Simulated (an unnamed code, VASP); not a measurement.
One calculation of Al5Ru3, two programs

```
CELL_PARAMETERS angstrom
4.17024 0.00000 0.00000
0.00000 3.11067 0.00000
0.00000 0.00000 8.40223
ATOMIC_POSITIONS crystal
Ru 0.00000 0.50000 0.26488
Ru 0.00000 0.50000 0.73512
Ru 0.50000 0.50000 0.00000
Al 0.00000 0.00000 0.00000
Al 0.00000 0.00000 0.50000
Al 0.50000 0.50000 0.50000
Al 0.50000 0.00000 0.23364
Al 0.50000 0.00000 0.76636
```

Alike in both runs: functional r2SCAN; k mesh 8 × 12 × 4; occupations gaussian, width 0.1 eV; no spin polarisation.

The unnamed code relaxed the structure, and its values are those at the end. VASP's run is a single point on that final structure, the one shown.

|  | VASP | unnamed code |
| --- | --- | --- |
| version | VASP 6.6.1 | unnamed code |
| potentials or method | VASP PAW PBE potentials, release 64 (Ru_pv, Al) | scalar-relativistic, plane waves, PAW |
| plane-wave cutoff (eV) | 520 | 500 |
| valence electrons in the cell | 57 | 63 |

|  | VASP | unnamed code | unnamed code less VASP |
| --- | --- | --- | --- |
| gap on the k mesh at the Fermi level (eV) | none | none | - |
| pressure (GPa) | 0.0 | 0.0 | +0.01 |
| rms of the force components (eV/Å) | 0.005 | 0.000 | -0.0049 |

VASP's potentials were made for PBE, not for r2SCAN. A gap of «none» marks a metal or a gap that the smearing closes. VASP's potentials hold 57 valence electrons a cell and the unnamed code's 63, so a difference there can come from the potentials and not from the codes.

How long it took:

- unnamed code: 70 s of wall time on 2 threads of a virtual AMD Turin (Zen 5), started by `dft run input.yaml --threads 2 --pin off --max-ram 5120MiB --backend cpu --events-out ev --progress --plain --runs-dir out`.

Each run was timed once on a shared host, so it is rough. The unnamed code's time covers its whole relaxation, of 4 steps. The unnamed code was a development build. These times show the scale of the cost.
